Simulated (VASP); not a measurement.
# Ru (P6_3/mmc) in VASP: a series of runs

Ru is run at these levels: LDA, RPBE, r2SCAN+rVV10; tasks: single point, relaxation of cell and atoms.

Everything below comes from runs of VASP 6.6.1. Logs are shortened: lines on timing, memory, paths and dates and some standing lists are left out, and cuts for length are marked.

## Step 1: The cell of the first run

The structure is hexagonal, space group P6_3/mmc (No. 194). Conventional cell: a = 2.676 Å, b = 2.676 Å, c = 4.223 Å, α = 90.00°, β = 90.00°, γ = 120.00°. Ru (site symmetry -6m2) has 12 Ru at 2.62 to 2.68 Å within 3.5 Å.

## Step 2: Single point, LDA

INCAR reads:

```
ALGO     = Normal         # electronic algorithm
EDIFF    = 1E-7           # SCF threshold, eV
ENCUT    = 520            # plane-wave cutoff, eV
GGA      = CA             # functional
ISIF     = 2              # what is computed and relaxed
ISMEAR   = -1             # smearing method
LASPH    = True           # aspherical terms in the spheres
LCHARG   = False          # write CHGCAR
LREAL    = False          # projectors in reciprocal space
LWAVE    = False          # write WAVECAR
NBANDS   = 21             # bands
NELM     = 100            # most SCF steps
PREC     = Accurate       # precision mode
SIGMA    = 0.1            # smearing width, eV
```

KPOINTS reads:

```
k-points
0
Gamma
  14 14 8
```

POSCAR reads:

```
Ru
1.0
    2.6761475307      0.0000000000      0.0000000000
   -1.3380737653      2.3176117458      0.0000000000
    0.0000000000      0.0000000000      4.2232648425
Ru
2
Direct
    0.3333333333      0.6666666667      0.2500000000
    0.6666666667      0.3333333333      0.7500000000
```

Potentials or basis: VASP PAW LDA potentials, release 64 (Ru_pv).

The run is started by

```console
> cat potpaw_LDA.64/Ru_pv/POTCAR > POTCAR
> mpirun -np 1 vasp_std > vasp.out
```

OUTCAR:

```text
EDIFF = 1E-7
   ENCUT = 520
   GGA = CA
   ISIF = 2
   ISMEAR = -1
   LASPH = True
   LREAL = False
   NELM = 100
   PREC = Accurate

 ion  position               nearest neighbor table
   1  0.333  0.667  0.250-   2 2.62   2 2.62   2 2.62   2 2.62   2 2.62   2 2.62
   2  0.667  0.333  0.750-   1 2.62   1 2.62   1 2.62   1 2.62   1 2.62   1 2.62

  LATTYP: Found a hexagonal cell.
 ALAT       =     2.6761475307
 C/A-ratio  =     1.5781136107

  Lattice vectors:

 A1 = (   2.6761475307,   0.0000000000,   0.0000000000)
 A2 = (  -1.3380737653,   2.3176117458,   0.0000000000)
 A3 = (   0.0000000000,   0.0000000000,   4.2232648425)

Analysis of symmetry for initial positions (statically):
=====================================================================
 Subroutine PRICEL returns:
 Original cell was already a primitive cell.

 Routine SETGRP: Setting up the symmetry group for a
 hexagonal supercell.

 Subroutine GETGRP returns: Found 24 space group operations
 (whereof 12 operations were pure point group operations)
 out of a pool of 24 trial point group operations.

The static configuration has the point symmetry D_3d.
 The point group associated with its full space group is D_6h.

Analysis of symmetry for dynamics (positions and initial velocities):
=====================================================================
 Subroutine PRICEL returns:
 Original cell was already a primitive cell.

 Routine SETGRP: Setting up the symmetry group for a
 hexagonal supercell.

 Subroutine GETGRP returns: Found 24 space group operations
 (whereof 12 operations were pure point group operations)
 out of a pool of 24 trial point group operations.

The dynamic configuration has the point symmetry D_3d.
 The point group associated with its full space group is D_6h.

 Subroutine INISYM returns: Found 24 space group operations
 (whereof 12 operations are pure point group operations),
 and found     1 'primitive' translations

----------------------------------------------------------------------------------------

                                     Primitive cell

  volume of cell :      26.1938

  direct lattice vectors                    reciprocal lattice vectors
     2.676147531  0.000000000  0.000000000     0.373671477  0.215739328  0.000000000
    -1.338073765  2.317611746  0.000000000     0.000000000  0.431478655  0.000000000
     0.000000000  0.000000000  4.223264842     0.000000000  0.000000000  0.236783635

  length of vectors
     2.676147531  2.676147531  4.223264842     0.431478655  0.431478655  0.236783635

  position of ions in fractional coordinates (direct lattice)
     0.333333333  0.666666667  0.250000000
     0.666666667  0.333333333  0.750000000

  ion indices of the primitive-cell ions
   primitive index   ion index
                 1           1
                 2           2

----------------------------------------------------------------------------------------

 KPOINTS: k-points

Automatic generation of k-mesh.
 Grid dimensions read from file:
 generate k-points for:   14   14    8

 Generating k-lattice:

  Cartesian coordinates                     Fractional coordinates (reciprocal lattice)
     0.026690820  0.015409952  0.000000000     0.071428571  0.000000000  0.000000000
     0.000000000  0.030819904  0.000000000     0.000000000  0.071428571  0.000000000
     0.000000000  0.000000000  0.029597954     0.000000000  0.000000000  0.125000000

  Length of vectors
     0.030819904  0.030819904  0.029597954

  Shift w.r.t. Gamma in fractional coordinates (k-lattice)
     0.000000000  0.000000000  0.000000000

 Subroutine IBZKPT returns following result:
 ===========================================

 Found    120 irreducible k-points:

 Following reciprocal coordinates:
            Coordinates               Weight
  0.000000  0.000000  0.000000      1.000000
  0.071429  0.000000  0.000000      6.000000
  0.142857  0.000000  0.000000      6.000000
  0.214286  0.000000  0.000000      6.000000
  0.285714  0.000000  0.000000      6.000000
  0.357143  0.000000  0.000000      6.000000
[... 16 lines left out ...]
  0.285714  0.285714  0.000000      6.000000
  0.357143  0.285714  0.000000      6.000000
 [... further k-points ...]
   k-points           NKPTS =    120   k-points in BZ     NKDIM =    120   number of bands    NBANDS=     21
   number of dos      NEDOS =    301   number of ions     NIONS =      2
   total plane-waves  NPLWV =  12800
   dimension x,y,z NGX =    20 NGY =   20 NGZ =   32
   dimension x,y,z NGXF=    40 NGYF=   40 NGZF=   64
   ions per type =               2
   NGX,Y,Z   is equivalent  to a cutoff of  12.42, 12.42, 12.60 a.u.
   NGXF,Y,Z  is equivalent  to a cutoff of  24.85, 24.85, 25.19 a.u.
 SYSTEM =  unknown system
   PREC   = accura    normal or accurate (medium, high low for compatibility)
   ISTART =      0    job   : 0-new  1-cont  2-samecut
   ICHARG =      2    charge: 1-file 2-atom 10-const
   ISPIN  =      1    spin polarized calculation?
   LNONCOLLINEAR =      F non collinear calculations
   LSORBIT =      F    spin-orbit coupling
   LASPH  =      T    aspherical Exc in radial PAW
   ENCUT  =  520.0 eV  38.22 Ry    6.18 a.u.   4.98  4.98  7.85*2*pi/ulx,y,z
   NELM   =    100;   NELMIN=  2; NELMDL= -5     # of ELM steps
   EDIFF  = 0.1E-06   stopping-criterion for ELM
   LREAL  =      F    real-space projection
   EDIFFG = 0.1E-05   stopping-criterion for IOM
   NSW    =      0    number of steps for IOM
   IBRION =     -1    ionic relax: 0-MD 1-quasi-New 2-CG
   NFREE  =      0    steps in history (QN), initial steepest desc. (CG)
   ISIF   =      2    stress and relaxation
   ISYM   =      2    0-nonsym 1-usesym 2-fastsym
   POTIM  = 0.5000    time-step for ionic-motion
   TEBEG  =    0.0;   TEEND  =   0.0 temperature during run
   PSTRESS=    0.0 pullay stress
   NELECT =      28.0000    total number of electrons
   NUPDOWN=      -1.0000    fix difference up-down
   EMIN   =  10.00;   EMAX   =-10.00  energy-range for DOS
   EFERMI =   0.00;   METHOD = LEGACY
   ISMEAR =    -1;   SIGMA  =   0.10  broadening in eV -4-tet -1-fermi 0-gaus
   EFERMI_NEDOS =   21; number of points for ismear=-14 and -15
   IALGO  =     38    algorithm
   IMIX   =      4    mixing-type and parameters
     AMIX     =   0.40;   BMIX     =  1.00
     AMIX_MAG =   1.60;   BMIX_MAG =  1.00
  volume/ion in A,a.u.               =      13.10        88.38
  Fermi-wavevector in a.u.,A,eV,Ry     =   1.673894  3.163200 38.122429  2.801919
  Thomas-Fermi vector in A             =   2.758785
   LORBIT       =      0    0 simple, 1 ext, 2 COOP (PROOUT), +10 PAW based schemes
   GGA     = CA    functional components
   LHFCALC =     F    Hartree Fock is set to
   AEXX    =    0.0000 exact exchange contribution
   IVDW    =     0    specifies the selected vdW correction
   LEPSILON=     F    determine dielectric tensor
   LRPA    =     F    only Hartree local field effects (RPA)
 non-spin polarized calculation
  energy-cutoff  :      520.00
  volume of cell :       26.19
 maximum number of plane-waves:       724
 NGX is ok and might be reduce to    20

 number of electron      27.9999992 magnetization

 Free energy of the ion-electron system (eV)
  ---------------------------------------------------
  ext. energy  EPLUGINS =         0.00000000
  ---------------------------------------------------
  free energy    TOTEN  =       -21.41399533 eV

  energy without entropy =      -21.35926718  energy(sigma->0) =      -21.38663126

 E-fermi :  13.3758     XC(G=0): -14.6029

 val. band max:       13.3745697545   @ k =   0.2857   0.1429   0.0000
 cond. band min:      13.3857925210   @ k =   0.2143   0.0714   0.0000
 fundamental gap:      0.0112227665
 Fermi energy:        13.3758351690

 k-point     1 :       0.0000    0.0000    0.0000
  band No.  band energies     occupation
      1     -30.2454      2.00000
      2     -29.1740      2.00000
      3     -29.1740      2.00000
      4     -28.9780      2.00000
      5     -28.9780      2.00000
      6     -28.9298      2.00000
[... 13 lines left out ...]
     20      23.3067      0.00000
     21      24.1400      0.00000

 k-point     2 :       0.0714    0.0000    0.0000
  band No.  band energies     occupation
      1     -30.2255      2.00000
      2     -29.2163      2.00000
      3     -29.1883      2.00000
      4     -29.0222      2.00000
      5     -28.9836      2.00000
      6     -28.9391      2.00000
[... 13 lines left out ...]
     20      23.3066      0.00000
     21      24.1109      0.00000

 k-point     3 :       0.1429    0.0000    0.0000
  band No.  band energies     occupation
      1     -30.1678      2.00000
      2     -29.3349      2.00000
      3     -29.2275      2.00000
      4     -29.1441      2.00000
      5     -29.0002      2.00000
      6     -28.9672      2.00000
[... 13 lines left out ...]
     20      23.3065      0.00000
     21      24.0103      0.00000

 k-point     4 :       0.2143    0.0000    0.0000
  band No.  band energies     occupation
      1     -30.0780      2.00000
      2     -29.5062      2.00000
      3     -29.3149      2.00000
      4     -29.2820      2.00000
      5     -29.0259      2.00000
      6     -29.0141      2.00000
[... 13 lines left out ...]
     20      23.3065      0.00000
     21      23.8410      0.00000

 k-point     5 :       0.2857    0.0000    0.0000
  band No.  band energies     occupation
      1     -29.9657      2.00000
      2     -29.6961      2.00000
      3     -29.4980      2.00000
      4     -29.3403      2.00000
      5     -29.0784      2.00000
      6     -29.0561      2.00000
[... 13 lines left out ...]
     20      23.3064      0.00000
     21      23.6541      0.00000
[... 382 lines left out ...]
     20      23.3071      0.00000
     21      24.1285      0.00000

 k-point    22 :       0.3571    0.2143    0.0000
  band No.  band energies     occupation
      1     -29.9214      2.00000
      2     -29.7200      2.00000
      3     -29.6071      2.00000
      4     -29.5878      2.00000
      5     -29.3360      2.00000
      6     -29.3219      2.00000
[... 13 lines left out ...]
     20      23.3066      0.00000
     21      23.3527      0.00000

 k-point    23 :       0.2857    0.2857    0.0000
  band No.  band energies     occupation
      1     -29.8776      2.00000
      2     -29.7294      2.00000
      3     -29.5908      2.00000
      4     -29.5867      2.00000
      5     -29.3834      2.00000
      6     -29.3498      2.00000
[... 13 lines left out ...]
     20      23.3071      0.00000
     21      23.3082      0.00000

 k-point    24 :       0.3571    0.2857    0.0000
  band No.  band energies     occupation
      1     -29.8816      2.00000
      2     -29.6700      2.00000
      3     -29.6664      2.00000
      4     -29.5201      2.00000
      5     -29.4238      2.00000
      6     -29.4137      2.00000
[... 13 lines left out ...]
     20      23.3072      0.00000
     21      23.3076      0.00000

 [... further k-points ...]
[... 5 lines left out ...]
  --------------------------------------------------------------------------------------
  -------------------------------------------------------------------------------------
  Total        0.1534819      0.1534819      0.1758399      0.0000000     -0.0000000      0.0000000
  in kB        9.3879058      9.3879058     10.7554576      0.0000000     -0.0000000      0.0000000
  external PRESSURE =       9.8437564 kB  Pullay stress =       0.0000000 kB

 VOLUME and BASIS-vectors are now :
 -----------------------------------------------------------------------------
  energy-cutoff  :      520.00
  volume of cell :       26.19
      direct lattice vectors                 reciprocal lattice vectors
     2.676147531  0.000000000  0.000000000     0.373671477  0.215739328  0.000000000
    -1.338073765  2.317611746  0.000000000     0.000000000  0.431478655  0.000000000
     0.000000000  0.000000000  4.223264842     0.000000000  0.000000000  0.236783635

 POSITION                                       TOTAL-FORCE (eV/Angst)
 -----------------------------------------------------------------------------------
     -0.00000      1.54507      1.05582        -0.000000      0.000000      0.000000
      1.33807      0.77254      3.16745         0.000000     -0.000000      0.000000
 -----------------------------------------------------------------------------------
    total drift:                               -0.000000      0.000000     -0.000000

  FREE ENERGIE OF THE ION-ELECTRON SYSTEM (eV)
  ---------------------------------------------------
  free  energy   TOTEN  =       -21.4139953309 eV

  energy  without entropy=      -21.3592671805  energy(sigma->0) =      -21.38663126
```

Run time: 69 s. Hardware: 1 thread of Intel Xeon Platinum 8259CL at 2.50GHz (Skylake/Cascade Lake), shared host; peak memory 0.16 GiB.

Results:

```yaml
Free_energy: -21.4140 eV
Pressure: 1.0 GPa
Band_gap_on_the_k_mesh: zero (bands 14 and 15 overlap by 3.35 eV)
```

Levels at points of the mesh, in eV from the Fermi level:
```
           k point  band 10  band 11  band 12  band 13  band 14  band 15  band 16  band 17  band 18  band 19
(0.00, 0.00, 0.00)    -2.77    -2.55    -2.04    -2.04    -1.50    -1.50     1.25     1.25     1.36     9.92
(0.50, 0.00, 0.00)    -3.23    -2.17    -1.87    -1.60     1.51     1.96     2.06     4.27     6.37     9.93
(0.00, 0.00, 0.50)    -2.95    -2.95    -2.95    -2.84    -2.84     0.58     0.58     0.58     0.58     9.93
(0.50, 0.00, 0.50)    -4.79    -1.14    -1.14     0.47     0.47     1.78     1.78     3.53     3.53     9.93
```

## Step 3: Single point, RPBE

This run uses another cell than the first one, of 13.98 Å³/atom.

INCAR reads:

```
SYSTEM = Ru
PREC = Accurate
ENCUT = 520
EDIFF = 1E-6
ISMEAR = -1
SIGMA = 0.1
LREAL = .False.
LASPH = .True.
NELM = 80
ALGO = Normal
ISIF = 2
LWAVE = .False.
LCHARG = .False.
GGA = RP
NBANDS = 21
```

KPOINTS reads:

```
regular mesh
0
Gamma
  14 14 8
  0 0 0
```

POSCAR reads:

```
Ru
1.0
    2.7354531544      0.0000000000      0.0000000000
   -1.3677265772      2.3689719226      0.0000000000
    0.0000000000      0.0000000000      4.3138791007
Ru
2
Direct
    0.3333333333      0.6666666667      0.2500000000
    0.6666666667      0.3333333333      0.7500000000
```

Potentials or basis: VASP PAW PBE potentials, release 64 (Ru_pv).

The run is started by

```console
> cat potpaw_PBE.64/Ru_pv/POTCAR > POTCAR
> mpirun -np 1 vasp_std > vasp.out
```

Wall time 79 s (1 thread of Intel Xeon Platinum 8259CL at 2.50GHz (Skylake/Cascade Lake), shared host); peak memory 0.17 GiB.

The run converged. Its results:

```yaml
Free_energy: -17.2020 eV
Pressure: -0.1 GPa
Band_gap_on_the_k_mesh: zero (bands 14 and 15 overlap by 2.99 eV)
```

Levels at points of the mesh, in eV from the Fermi level:
| k point | band 10 | band 11 | band 12 | band 13 | band 14 | band 15 | band 16 | band 17 | band 18 | band 19 |
| --- | --- | --- | --- | --- | --- | --- | --- | --- | --- | --- |
| (0.00, 0.00, 0.00) | -2.49 | -2.29 | -1.83 | -1.83 | -1.36 | -1.36 | 1.12 | 1.12 | 1.31 | 10.03 |
| (0.50, 0.00, 0.00) | -2.91 | -1.98 | -1.75 | -1.45 | 1.32 | 1.73 | 1.82 | 3.90 | 5.92 | 10.54 |
| (0.00, 0.00, 0.50) | -2.65 | -2.65 | -2.65 | -2.60 | -2.60 | 0.51 | 0.51 | 0.51 | 0.51 | 10.54 |
| (0.50, 0.00, 0.50) | -4.33 | -1.03 | -1.03 | 0.42 | 0.42 | 1.57 | 1.57 | 3.28 | 3.28 | 10.23 |

Caveat: the PAW data sets were made with another functional, which shifts forces and pressure a little.

## Step 4: Single point, r2SCAN+rVV10

This run uses another cell than the first one, of 13.40 Å³/atom.

POSCAR reads:

```
Ru
1.0
    2.6972239761      0.0000000000      0.0000000000
   -1.3486119880      2.3358644830      0.0000000000
    0.0000000000      0.0000000000      4.2530547594
Ru
2
Direct
    0.3333333333      0.6666666667      0.2500000000
    0.6666666667      0.3333333333      0.7500000000
```

INCAR.step1 reads:

```
  ALGO = Normal
  EDIFF = 1E-4
  ENCUT = 520
  GGA = PE
  ISMEAR = -1
  LASPH = True
  LCHARG = False
  LREAL = False
  LWAVE = True
  NBANDS = 21
  NELM = 60
  PREC = Accurate
  SIGMA = 0.1
```

INCAR.step2 reads:

```
  ALGO = Normal
  BPARAM = 11.95
  CPARAM = 0.0093
  EDIFF = 1E-6
  ENCUT = 520
  ISIF = 2
  ISMEAR = -1
  ISTART = 1
  IVDW_NL = 2
  LASPH = True
  LCHARG = False
  LMIXTAU = True
  LREAL = False
  LUSE_VDW = True
  LWAVE = False
  METAGGA = R2SCAN
  NBANDS = 21
  NELM = 60
  PREC = Accurate
  SIGMA = 0.1
```

KPOINTS reads:

```
k-points
0
Gamma
  14 14 8
```

The run is started by

```console
> cat potpaw_PBE.64/Ru_pv/POTCAR > POTCAR
> cp INCAR.step1 INCAR
> mpirun -np 1 vasp_std > vasp.out
> cp INCAR.step2 INCAR
> mpirun -np 1 vasp_std > vasp.out
```

It took 3.9 min on 1 thread of Intel Xeon Platinum 8259CL at 2.50GHz (Skylake/Cascade Lake), shared host; peak memory 0.24 GiB.

Results (log left out):

```
Free energy            : -50.4039 eV
Pressure               : 2.1 GPa
Band gap on the k mesh : zero (bands 14 and 15 overlap by 3.35 eV)
```

Stress tensor (GPa, compression positive):
```
2.03 0.00 0.00
0.00 2.03 0.00
0.00 0.00 2.21
```

Levels at points of the mesh, in eV from the Fermi level:
| k point | band 11 | band 12 | band 13 | band 14 | band 15 | band 16 | band 17 | band 18 |
| --- | --- | --- | --- | --- | --- | --- | --- | --- |
| (0.00, 0.00, 0.00) | -2.54 | -2.04 | -2.04 | -1.52 | -1.52 | 1.25 | 1.25 | 1.38 |
| (0.50, 0.00, 0.00) | -2.21 | -1.93 | -1.60 | 1.49 | 1.94 | 2.04 | 4.29 | 6.49 |
| (0.00, 0.00, 0.50) | -2.96 | -2.96 | -2.87 | -2.87 | 0.57 | 0.57 | 0.57 | 0.57 |
| (0.50, 0.00, 0.50) | -1.15 | -1.15 | 0.46 | 0.46 | 1.77 | 1.77 | 3.57 | 3.57 |

Caveat: an empty level that is flat over the whole mesh can mark a ghost state of the potentials, or a narrow d or f band; the PAW data sets were made with another functional, which shifts forces and pressure a little.

(Continued in part 2 of 2.)

The gap in the log of VASP goes by the Fermi energy; the results here count the filled bands.